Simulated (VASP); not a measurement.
SiNi, 8 atoms in the cell. It takes space group Pnma (No. 62, orthorhombic). The conventional cell has a = 5.088 Å, b = 3.425 Å, c = 5.528 Å, α = 90.00°, β = 90.00°, γ = 90.00°. Si (site symmetry m) has 6 Ni at 2.26 to 2.40 Å and 2 Si at 2.67 Å within 3.0 Å. Within 3.0 Å of Ni (site symmetry m) lie 6 Si at 2.26 to 2.40 Å and 4 Ni at 2.64 to 2.69 Å.  This cell differs from its parent crystal: strain +0.0200 x Voigt [0, 1, 0, 0, 0, 0].

| Quantity | Value |
| --- | --- |
| Program | VASP 6.6.1 |
| Task | single point |
| Functional | PBEsol |
| Potentials or basis | VASP PAW PBE potentials, release 64 (Si, Ni) |
| Cutoff | 520 eV |
| k mesh | 8 × 12 × 8 |
| Occupations | gaussian, width 0.15 eV |
| Spin | no spin polarisation |
| Dipole correction | no |
| Further INCAR settings | ALGO = Normal; EDIFF = 1e-06; NBANDS = 38 |

Potentials or basis: VASP PAW PBE potentials, release 64 (Si, Ni).

The run is started by

```bash
$ cat potpaw_PBE.64/Si/POTCAR potpaw_PBE.64/Ni/POTCAR > POTCAR
$ mpirun -np 1 vasp_std > vasp.out
```

Hardware: 1 thread of Intel(R) Xeon(R) Platinum 8488C (Sapphire Rapids), with other jobs on the host.

**Question.** Estimate the wall time of this run.

**Answer.** Run time: 8.3 min on 1 thread of Intel(R) Xeon(R) Platinum 8488C (Sapphire Rapids) (shared host), peak memory 0.55 GiB. Counts: scf iterations 15, k points 175.
